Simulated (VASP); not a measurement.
# Be16C (a cell with a defect) in VASP: relaxation of the atoms with PBE

Aim: the relaxation of the atoms of Be16C (a cell with a defect) with PBE.

Program: VASP 6.6.1. These are calculated values, not measurements. Logs are shortened: lines on timing, memory, paths and dates and some standing lists are left out, and cuts for length are marked.

## 1. The cell of the first run

The cell holds a defect, 17 atoms: a = 4.580 Å, b = 3.966 Å, c = 7.177 Å, α = 90.00°, β = 90.00°, γ = 90.00°.

## 2. Relaxation of the atoms, PBE

INCAR reads:

```
SYSTEM = Be16C
ALGO = Normal ; EDIFF = 1E-6
EDIFFG = -0.03 ; ENCUT = 520
GGA = PE ; IBRION = 2
ISIF = 2 ; ISMEAR = 0
LASPH = .True. ; LCHARG = .False.
LREAL = Auto ; LWAVE = .False.
NELM = 60 ; NSW = 80
PREC = Accurate ; SIGMA = 0.1
```

KPOINTS reads:

```
k-points
0
Gamma
  4 4 3
  0 0 0
```

POSCAR reads:

```
Be16C
1.0
   -2.2900000000     -3.9663960000      0.0000000000
    3.4350000000     -1.9831980000      0.0000000000
    0.0000000000      0.0000000000      7.1768600000
Be C
16 1
Direct
    0.7500000700      0.5000000400      0.0000000000
    0.5000000400      0.3333333600      0.2500000000
    0.7500000700      0.5000000400      0.5000000000
    0.5000000400      0.3333333600      0.7500000000
    0.5000000300      0.0000000200      0.0000000000
    0.2500000400      0.8333333600      0.2500000000
    0.5000000300      0.0000000200      0.5000000000
    0.2500000400      0.8333333600      0.7500000000
    0.2500000300      0.5000000200      0.0000000000
    0.0000000100      0.3333333400      0.2500000000
    0.2500000300      0.5000000200      0.5000000000
    0.0000000100      0.3333333400      0.7500000000
    0.0000000000      0.0000000000      0.0000000000
    0.7500000800      0.8333333800      0.2500000000
    0.0000000000      0.0000000000      0.5000000000
    0.7500000800      0.8333333800      0.7500000000
    0.7559404800      0.1619035000      0.8722059300
```

Potentials or basis: VASP PAW PBE potentials, release 64 (Be, C).

Command:

```console
$ cat potpaw_PBE.64/Be/POTCAR potpaw_PBE.64/C/POTCAR > POTCAR
$ mpirun -np 1 vasp_std > vasp.out
```

OUTCAR:

```text
SYSTEM = Be16C
   EDIFF = 1E-6
   EDIFFG = -0.03
   ENCUT = 520
   GGA = PE
   IBRION = 2
   ISIF = 2
   ISMEAR = 0
   LASPH = .True.
   LREAL = Auto
   NELM = 60
   NSW = 80
   PREC = Accurate

 ion  position               nearest neighbor table
   1  0.750  0.500  0.000-  17 1.62  12 2.23  10 2.23  16 2.23  14 2.23   4 2.23   2 2.23  13 2.29
                             9 2.29  13 2.29   5 2.29   5 2.29   9 2.29
   2  0.500  0.333  0.250-   5 2.23   7 2.23   9 2.23  11 2.23   1 2.23   3 2.23  10 2.29   6 2.29
                            10 2.29   6 2.29  14 2.29  14 2.29
   3  0.750  0.500  0.500-  10 2.23  12 2.23  14 2.23  16 2.23   2 2.23   4 2.23  15 2.29  11 2.29
                            15 2.29   7 2.29   7 2.29  11 2.29
   4  0.500  0.333  0.750-  17 1.61   7 2.23   5 2.23  11 2.23   9 2.23   3 2.23   1 2.23  12 2.29
                             8 2.29  12 2.29   8 2.29  16 2.29  16 2.29
   5  0.500  0.000  0.000-  17 1.62   8 2.23   6 2.23   4 2.23   2 2.23  16 2.23  14 2.23  13 2.29
                             9 2.29  13 2.29   9 2.29   1 2.29   1 2.29
   6  0.250  0.833  0.250-   5 2.23   7 2.23   9 2.23  11 2.23  13 2.23  15 2.23  14 2.29   2 2.29
                            10 2.29   2 2.29  10 2.29  14 2.29
   7  0.500  0.000  0.500-   6 2.23   8 2.23   2 2.23   4 2.23  14 2.23  16 2.23  15 2.29  11 2.29
                            15 2.29  11 2.29   3 2.29   3 2.29
   8  0.250  0.833  0.750-   5 2.23   7 2.23   9 2.23  11 2.23  13 2.23  15 2.23  16 2.29   4 2.29
                            12 2.29   4 2.29  12 2.29  16 2.29
   9  0.250  0.500  0.000-  10 2.23  12 2.23   6 2.23   8 2.23   2 2.23   4 2.23   1 2.29   5 2.29
                            13 2.29   5 2.29  13 2.29   1 2.29
  10  0.000  0.333  0.250-   1 2.23   3 2.23   9 2.23  11 2.23  13 2.23  15 2.23  14 2.29   2 2.29
                            14 2.29   6 2.29   2 2.29   6 2.29
  11  0.250  0.500  0.500-  10 2.23  12 2.23   6 2.23   8 2.23   2 2.23   4 2.23   3 2.29   7 2.29
                            15 2.29   7 2.29  15 2.29   3 2.29
  12  0.000  0.333  0.750-  17 1.58   3 2.23   1 2.23  11 2.23   9 2.23  15 2.23  13 2.23  16 2.29
                             4 2.29  16 2.29   8 2.29   4 2.29   8 2.29
  13  0.000  0.000  0.000-  17 1.58  16 2.23  14 2.23  12 2.23  10 2.23   8 2.23   6 2.23   1 2.29
                             5 2.29   1 2.29   9 2.29   5 2.29   9 2.29
  14  0.750  0.833  0.250-  13 2.23  15 2.23   1 2.23   3 2.23   5 2.23   7 2.23  10 2.29   6 2.29
                            10 2.29   2 2.29   2 2.29   6 2.29
  15  0.000  0.000  0.500-  14 2.23  16 2.23  10 2.23  12 2.23   6 2.23   8 2.23   3 2.29   7 2.29
                             3 2.29   7 2.29  11 2.29  11 2.29
  16  0.750  0.833  0.750-  17 1.57  15 2.23  13 2.23   3 2.23   1 2.23   7 2.23   5 2.23  12 2.29
                             8 2.29  12 2.29   4 2.29   4 2.29   8 2.29
  17  0.756  0.162  0.872-  16 1.57  12 1.58  13 1.58   4 1.61   5 1.62   1 1.62

  LATTYP: Found a simple orthorhombic cell.
 ALAT       =     3.9663962620
 B/A-ratio  =     1.1547004875
 C/A-ratio  =     1.8094157835

  Lattice vectors:

 A1 = (  -3.4350000000,   1.9831980000,   0.0000000000)
 A2 = (  -2.2900000000,  -3.9663960000,   0.0000000000)
 A3 = (   0.0000000000,   0.0000000000,   7.1768600000)

Analysis of symmetry for initial positions (statically):
=====================================================================
 Subroutine PRICEL returns:
 Original cell was already a primitive cell.

 Routine SETGRP: Setting up the symmetry group for a
 simple orthorhombic supercell.

 Subroutine GETGRP returns: Found  1 space group operations
 (whereof  1 operations were pure point group operations)
 out of a pool of  8 trial point group operations.

The static configuration has the point symmetry C_1 .

Analysis of symmetry for dynamics (positions and initial velocities):
=====================================================================
 Subroutine PRICEL returns:
 Original cell was already a primitive cell.

 Routine SETGRP: Setting up the symmetry group for a
 simple orthorhombic supercell.

 Subroutine GETGRP returns: Found  1 space group operations
 (whereof  1 operations were pure point group operations)
 out of a pool of  8 trial point group operations.

The dynamic configuration has the point symmetry C_1 .

 Subroutine INISYM returns: Found  1 space group operations
 (whereof  1 operations are pure point group operations),
 and found     1 'primitive' translations

----------------------------------------------------------------------------------------

                                     Primitive cell
[... 81 lines left out ...]
  0.000000  0.250000  0.000000      2.000000
  0.250000  0.250000  0.000000      2.000000
 -0.250000  0.250000  0.000000      2.000000
[... 16 lines left out ...]
  0.000000  0.500000  0.333333      2.000000
  0.250000  0.500000  0.333333      2.000000
 [... further k-points ...]
   k-points           NKPTS =     26   k-points in BZ     NKDIM =     26   number of bands    NBANDS=     27
   number of dos      NEDOS =    301   number of ions     NIONS =     17
   total plane-waves  NPLWV =  58320
   dimension x,y,z NGX =    36 NGY =   30 NGZ =   54
   dimension x,y,z NGXF=    72 NGYF=   60 NGZF=  108
   ions per type =              16   1
   NGX,Y,Z   is equivalent  to a cutoff of  13.07, 12.57, 12.51 a.u.
   NGXF,Y,Z  is equivalent  to a cutoff of  26.13, 25.15, 25.02 a.u.
 SYSTEM =  Be16C
   PREC   = accura    normal or accurate (medium, high low for compatibility)
   ISTART =      0    job   : 0-new  1-cont  2-samecut
   ICHARG =      2    charge: 1-file 2-atom 10-const
   ISPIN  =      1    spin polarized calculation?
   LNONCOLLINEAR =      F non collinear calculations
   LSORBIT =      F    spin-orbit coupling
   LASPH  =      T    aspherical Exc in radial PAW
   ENCUT  =  520.0 eV  38.22 Ry    6.18 a.u.   8.52  7.37 13.34*2*pi/ulx,y,z
   NELM   =     60;   NELMIN=  2; NELMDL= -5     # of ELM steps
   EDIFF  = 0.1E-05   stopping-criterion for ELM
   LREAL  =      T    real-space projection
   EDIFFG = -.3E-01   stopping-criterion for IOM
   NSW    =     80    number of steps for IOM
   IBRION =      2    ionic relax: 0-MD 1-quasi-New 2-CG
   NFREE  =      1    steps in history (QN), initial steepest desc. (CG)
   ISIF   =      2    stress and relaxation
   ISYM   =      2    0-nonsym 1-usesym 2-fastsym
   POTIM  = 0.5000    time-step for ionic-motion
   TEBEG  =    0.0;   TEEND  =   0.0 temperature during run
   PSTRESS=    0.0 pullay stress
   NELECT =      36.0000    total number of electrons
   NUPDOWN=      -1.0000    fix difference up-down
   EMIN   =  10.00;   EMAX   =-10.00  energy-range for DOS
   EFERMI =   0.00;   METHOD = LEGACY
   ISMEAR =     0;   SIGMA  =   0.10  broadening in eV -4-tet -1-fermi 0-gaus
   EFERMI_NEDOS =   21; number of points for ismear=-14 and -15
   IALGO  =     38    algorithm
   IMIX   =      4    mixing-type and parameters
     AMIX     =   0.40;   BMIX     =  1.00
     AMIX_MAG =   1.60;   BMIX_MAG =  1.00
  volume/ion in A,a.u.               =       7.67        51.75
  Fermi-wavevector in a.u.,A,eV,Ry     =   1.066049  2.014540 15.462471  1.136460
  Thomas-Fermi vector in A             =   2.201620
   LORBIT       =      0    0 simple, 1 ext, 2 COOP (PROOUT), +10 PAW based schemes
   GGA     = PE    functional components
   LHFCALC =     F    Hartree Fock is set to
   AEXX    =    0.0000 exact exchange contribution
   IVDW    =     0    specifies the selected vdW correction
   LEPSILON=     F    determine dielectric tensor
   LRPA    =     F    only Hartree local field effects (RPA)
 conjugate gradient relaxation of ions
 non-spin polarized calculation
 Gauss-broadening in eV      SIGMA  =   0.10
  energy-cutoff  :      520.00
  volume of cell :      130.38
 maximum number of plane-waves:      3529
 NGX is ok and might be reduce to    36

--------------------------------------- Ionic step        1  -------------------------------------------

 number of electron      36.0000000 magnetization

 Free energy of the ion-electron system (eV)
  ---------------------------------------------------
  ext. energy  EPLUGINS =         0.00000000
  ---------------------------------------------------
  free energy    TOTEN  =       -65.16730724 eV

  energy without entropy =      -65.15009285  energy(sigma->0) =      -65.15870005

------------------------ aborting loop because EDIFF is reached ----------------------------------------

  FORCE on cell =-STRESS in cart. coord.  units (eV):
  Direction    XX          YY          ZZ          XY          YZ          ZX
  --------------------------------------------------------------------------------------
  -------------------------------------------------------------------------------------
  Total        7.5808569      7.8787677     14.5509028      0.1123257     -0.8929341      1.4886451
  in kB       93.1607245     96.8217339    178.8152269      1.3803638    -10.9732168     18.2938761
  external PRESSURE =     122.9325617 kB  Pullay stress =       0.0000000 kB
[... 134 lines left out ...]
  FREE ENERGIE OF THE ION-ELECTRON SYSTEM (eV)
  ---------------------------------------------------
  free  energy   TOTEN  =       -65.7188020652 eV

  energy  without entropy=      -65.6945382474  energy(sigma->0) =      -65.70667016

[... ionic steps 4 to 13 ...]

--------------------------------------- Ionic step       14  -------------------------------------------

 number of electron      36.0000000 magnetization

------------------------ aborting loop because EDIFF is reached ----------------------------------------
[... 97 lines left out ...]
--------------------------------------- Ionic step       16  -------------------------------------------

 number of electron      36.0000000 magnetization

 Free energy of the ion-electron system (eV)
  ---------------------------------------------------
  ext. energy  EPLUGINS =         0.00000000
  ---------------------------------------------------
  free energy    TOTEN  =       -65.93578567 eV

  energy without entropy =      -65.92152574  energy(sigma->0) =      -65.92865571

 E-fermi :   7.3731     XC(G=0): -10.7411

 val. band max:        7.3294072276   @ k =   0.2500   0.0000   0.0000
 cond. band min:       7.3836674067   @ k =   0.0000   0.2500  -0.3333
 fundamental gap:      0.0542601791
 Fermi energy:         7.3730816505

 k-point     1 :       0.0000    0.0000    0.0000
  band No.  band energies     occupation
      1      -6.6412      2.00000
      2      -3.2984      2.00000
      3      -2.2327      2.00000
      4      -0.2989      2.00000
      5       0.1891      2.00000
      6       1.3494      2.00000
[... 709 lines left out ...]
     26      11.6830      0.00000
     27      13.0665      0.00000

 [... further k-points ...]

------------------------ aborting loop because EDIFF is reached ----------------------------------------

  FORCE on cell =-STRESS in cart. coord.  units (eV):
  Direction    XX          YY          ZZ          XY          YZ          ZX
  --------------------------------------------------------------------------------------
  -------------------------------------------------------------------------------------
  Total        4.3673849      5.6850643     13.0752104      1.1384897     -1.4937696      2.5850913
  in kB       53.6705470     69.8634358    160.6805264     13.9908359    -18.3568507     31.7680416
  external PRESSURE =      94.7381697 kB  Pullay stress =       0.0000000 kB
[... 32 lines left out ...]
  FREE ENERGIE OF THE ION-ELECTRON SYSTEM (eV)
  ---------------------------------------------------
  free  energy   TOTEN  =       -65.9357856693 eV

  energy  without entropy=      -65.9215257428  energy(sigma->0) =      -65.92865571

 reached required accuracy - stopping structural energy minimisation
```

Wall time 25 min (1 thread of Intel Xeon (Emerald Rapids), shared host); peak memory 0.27 GiB.

Results:

- Free energy: -65.9358 eV
- Energy gained by relaxing: 45.2 meV/atom
- Ionic steps: 16
- Pressure after relaxing: 9.5 GPa
- Largest force after relaxing: 0.023 eV/Å
- Band gap on the k mesh: zero (bands 18 and 19 overlap by 1.39 eV)

Forces on the atoms (eV/Å):
```
Be   0.015 -0.008 -0.016
Be   0.003 -0.003 -0.012
Be  -0.003  0.001  0.003
Be  -0.010 -0.006  0.006
Be   0.002  0.004  0.004
Be   0.002 -0.002 -0.004
Be  -0.004  0.000  0.012
Be  -0.017  0.009 -0.006
Be   0.017 -0.009  0.005
Be   0.003 -0.001 -0.011
Be  -0.003  0.001  0.001
Be   0.002  0.006  0.001
Be  -0.008 -0.004  0.008
Be   0.003 -0.002 -0.003
Be  -0.003  0.002  0.011
Be  -0.009  0.006  0.017
C    0.011  0.006 -0.018
```

Step by step:
```tsv
step	energy change (eV)	largest force (eV/Å)	pressure (GPa)
1	0.0000	2.3517	12.29
2	-0.5487	1.7681	9.12
3	-0.5515	1.6014	9.25
4	-0.6561	0.9941	8.73
5	-0.6673	0.5023	8.76
6	-0.7250	0.3244	9.08
7	-0.7429	0.2779	9.46
8	-0.7572	0.3110	9.52
9	-0.7574	0.3862	9.52
10	-0.7655	0.0801	9.50
11	-0.7655	0.0678	9.50
12	-0.7671	0.0468	9.49
13	-0.7675	0.1078	9.48
14	-0.7681	0.0618	9.47
15	-0.7682	0.0325	9.47
16	-0.7685	0.0231	9.47
```

Final structure:
```
CELL_PARAMETERS angstrom
-2.29000 -3.96640 0.00000
3.43500 -1.98320 0.00000
0.00000 0.00000 7.17686
ATOMIC_POSITIONS crystal
Be 0.75039 0.49730 0.01634
Be 0.49549 0.34041 0.25653
Be 0.75029 0.50204 0.49324
Be 0.48115 0.32421 0.74217
Be 0.48071 0.00870 0.00776
Be 0.25029 0.83802 0.25567
Be 0.49542 0.99288 0.49307
Be 0.25035 0.79995 0.74187
Be 0.25041 0.53303 0.00810
Be 0.00513 0.34044 0.25654
Be 0.25030 0.49519 0.49421
Be 0.01963 0.32414 0.74217
Be 0.02015 0.00882 0.00774
Be 0.75029 0.83089 0.25624
Be 0.00514 0.99285 0.49305
Be 0.75033 0.83462 0.73252
C 0.75048 0.16507 0.87498
```

Levels at points of the mesh, in eV from the Fermi level:
| k point | band 15 | band 16 | band 17 | band 18 | band 19 | band 20 | band 21 | band 22 |
| --- | --- | --- | --- | --- | --- | --- | --- | --- |
| (0.00, 0.00, 0.00) | -2.24 | -1.23 | -1.04 | -0.06 | 0.57 | 0.63 | 1.61 | 1.65 |
| (0.50, 0.00, 0.00) | -2.21 | -2.17 | -1.91 | -0.90 | 0.07 | 0.47 | 0.64 | 0.84 |
| (0.00, 0.50, 0.00) | -3.19 | -2.54 | -1.97 | -1.07 | 0.34 | 0.41 | 0.93 | 1.15 |
| (0.50, 0.50, 0.00) | -1.78 | -1.36 | -0.86 | -0.13 | 0.71 | 0.94 | 1.96 | 2.20 |

Caveat: the k points lie up to 0.40 Å⁻¹ apart, too coarse for converged energies and pressures of a metal.

The gap in the log of VASP goes by the Fermi energy; the results here count the filled bands.